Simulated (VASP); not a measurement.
InSi63H (a cell with a defect): single point with PBE

The system is InSi63H (a cell with a defect).

```
Si In H
1.0
    10.86558    0.00000    0.00000
     0.00000   10.86558    0.00000
     0.00000    0.00000   10.86558
Si In H
63 1 1
Cartesian
  0.0059 10.8569 10.8640
  10.8638 10.8178 5.4328
  10.8546 5.4285 10.8171
  0.0083 5.4227 5.4284
  5.4271 0.0136 0.0252
  5.4328 10.8596 5.4325
  5.4318 5.4254 0.0023
  1.3694 1.3518 1.3587
  1.3210 1.3142 6.7888
  1.3161 6.7836 1.3129
  1.3739 6.7775 6.7836
  6.7851 1.3534 1.3594
  6.7956 1.3486 6.7885
  6.7954 6.7819 1.3558
  6.9501 6.9838 6.9799
  2.7262 2.7114 0.0046
  2.6641 2.6595 5.4397
  2.7101 8.1397 10.8566
  2.7176 8.1531 5.4288
  8.1452 2.7043 10.8615
  8.2207 2.6412 5.4311
  8.1600 8.1376 0.0052
  8.1610 8.1656 5.3904
  4.0797 4.0760 1.3683
  3.9621 3.9324 6.8930
  4.0711 9.5159 1.3395
  4.0904 9.5008 6.7995
  9.5479 4.0637 1.3134
  9.5220 4.0581 6.7820
  9.5172 9.5005 1.3636
  9.5045 9.4896 6.7850
  2.7285 10.8650 2.7191
  2.7076 10.8487 8.1441
  2.6564 5.4309 2.6588
  2.7148 5.4255 8.1649
  8.1437 10.8531 2.7090
  8.1623 0.0015 8.1454
  8.2229 5.4294 2.6494
  8.1427 5.3762 8.1579
  4.0823 1.3630 4.0842
  4.0680 1.3244 9.5275
  3.9600 6.8679 3.9400
  4.0914 6.7936 9.5089
  9.5476 1.3050 4.0677
  9.5188 1.3593 9.5087
  9.5255 6.7809 4.0656
  9.4907 6.7757 9.4830
  0.0042 2.7022 2.7089
  0.0137 2.7145 8.1544
  0.0160 8.1497 2.7183
  10.8612 8.1255 8.1326
  5.4487 2.7050 2.7107
  5.4141 2.6560 8.1747
  5.4150 8.1597 2.6725
  5.4621 8.2551 8.2617
  1.3595 4.0634 4.0703
  1.3726 4.0791 9.5157
  1.3763 9.5084 4.0848
  1.3504 9.4907 9.4981
  7.0158 3.9400 3.9433
  6.7630 4.0454 9.5119
  6.7670 9.5027 4.0557
  6.8282 9.5750 9.5807
  5.2935 5.1656 5.1902
  5.5702 6.5669 6.4141
```

- Program: VASP 6.6.1
- Task: single point
- Functional: PBE
- Potentials or basis: VASP PAW PBE potentials, release 64 (Si, In_d, H)
- Cutoff: 400 eV
- k mesh: 1 × 1 × 1, shifted
- Occupations: fermi-dirac, width 0.05 eV
- Spin: no spin polarisation
- Dipole correction: no
- Further INCAR settings: LREAL = Auto; ALGO = Normal; EDIFF = 1e-06; NBANDS = 171; ISYM = 0

The pressure is 3.1 GPa, the largest force is 0.332 eV/Å and the band gap on the k mesh is 0.96 eV.

Forces in eV/Å, atoms in the order of the input:
```
Si   0.017  0.023  0.021
Si   0.022  0.039 -0.030
Si   0.021 -0.030  0.036
Si   0.020  0.030  0.029
Si   0.002  0.039  0.037
Si   0.028  0.023  0.031
Si   0.027  0.030  0.024
Si  -0.022 -0.030 -0.027
Si  -0.012 -0.012 -0.018
Si  -0.011 -0.017 -0.009
Si  -0.025 -0.019 -0.018
Si  -0.051 -0.011 -0.011
Si  -0.021 -0.017 -0.026
Si  -0.020 -0.025 -0.019
Si  -0.321  0.079  0.024
Si   0.025  0.016  0.021
Si   0.005 -0.003  0.052
Si   0.032  0.032  0.026
Si   0.030 -0.011  0.024
Si   0.042  0.028  0.029
Si  -0.002  0.029  0.032
Si   0.032  0.023  0.028
Si   0.045  0.026 -0.033
Si  -0.021 -0.041 -0.030
Si  -0.059 -0.044  0.108
Si  -0.018 -0.030 -0.025
Si  -0.003 -0.031 -0.025
Si  -0.036 -0.030 -0.026
Si  -0.009 -0.041 -0.038
Si  -0.012 -0.042 -0.030
Si  -0.007 -0.008 -0.014
Si   0.023  0.023  0.015
Si   0.032  0.026  0.035
Si   0.001  0.052 -0.005
Si   0.029  0.027 -0.013
Si   0.041  0.028  0.028
Si   0.031  0.028  0.024
Si  -0.006  0.035  0.031
Si   0.045 -0.042  0.026
Si  -0.021 -0.029 -0.040
Si  -0.019 -0.027 -0.030
Si  -0.056  0.106 -0.045
Si  -0.003 -0.023 -0.032
Si  -0.035 -0.028 -0.030
Si  -0.017 -0.030 -0.044
Si  -0.010 -0.038 -0.037
Si  -0.010 -0.011 -0.009
Si   0.018  0.023  0.026
Si   0.032  0.032  0.034
Si   0.029  0.034  0.033
Si   0.035  0.020  0.022
Si   0.111 -0.007 -0.008
Si   0.032  0.029  0.005
Si   0.029  0.001  0.032
Si   0.015  0.003  0.011
Si  -0.032 -0.031 -0.030
Si  -0.035 -0.026 -0.034
Si  -0.034 -0.032 -0.025
Si  -0.031 -0.021 -0.017
Si   0.045 -0.072 -0.070
Si  -0.037 -0.024 -0.009
Si  -0.036 -0.011 -0.017
Si  -0.044 -0.006 -0.001
In  -0.073 -0.057 -0.061
H    0.255  0.074  0.092
```

Stress tensor (GPa, compression positive):
```
 2.88 -0.14 -0.19
-0.14  3.19  0.00
-0.19  0.00  3.17
```

Levels at points of the mesh, in eV from the valence-band top:
| k point | band 130 | band 131 | band 132 | band 133 | band 134 | band 135 | band 136 | band 137 |
| --- | --- | --- | --- | --- | --- | --- | --- | --- |
| (0.25, 0.25, 0.25) | -0.50 | -0.48 | -0.02 | 0.00 | 0.96 | 1.03 | 1.03 | 1.42 |

Wall time 20 min on 1 thread of Intel Xeon 8259CL, with other jobs on the host, peak memory 0.95 GiB.

Caveat: spin-orbit coupling is left out, which moves the levels of the heavy elements.
